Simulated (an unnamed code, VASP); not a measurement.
Two plane-wave programs on Pt

```
Pt
1.0
     0.00000    1.94667    1.94667
     1.94667    0.00000    1.94667
     1.94667    1.94667    0.00000
Pt
1
Direct
  0.00000 0.00000 0.00000
```

Alike in both runs: task single point; functional LDA; k mesh 23 × 23 × 23; occupations fermi-dirac, width 0.05 eV; collinear spin.

|  | VASP | unnamed code |
| --- | --- | --- |
| version | VASP 6.6.1 | unnamed code |
| potentials or method | VASP PAW LDA potentials, release 64 (Pt), cutoff 520 eV | plane waves (420 eV) with PAW, scalar-relativistic |
| valence electrons in the cell | 10 | 18 |

|  | VASP | unnamed code | unnamed code less VASP |
| --- | --- | --- | --- |
| net moment per atom (μB) | 0.00 | 0.00 | -0.001 |

LDA's correlation is that of Perdew and Zunger in VASP and of Perdew and Wang (1992) in the unnamed code. VASP's potentials hold 10 valence electrons a cell and the unnamed code's 18, so a difference there can come from the potentials and not from the codes. The unnamed code's warnings: seeded moment not kept.

Spin-orbit coupling is off throughout.
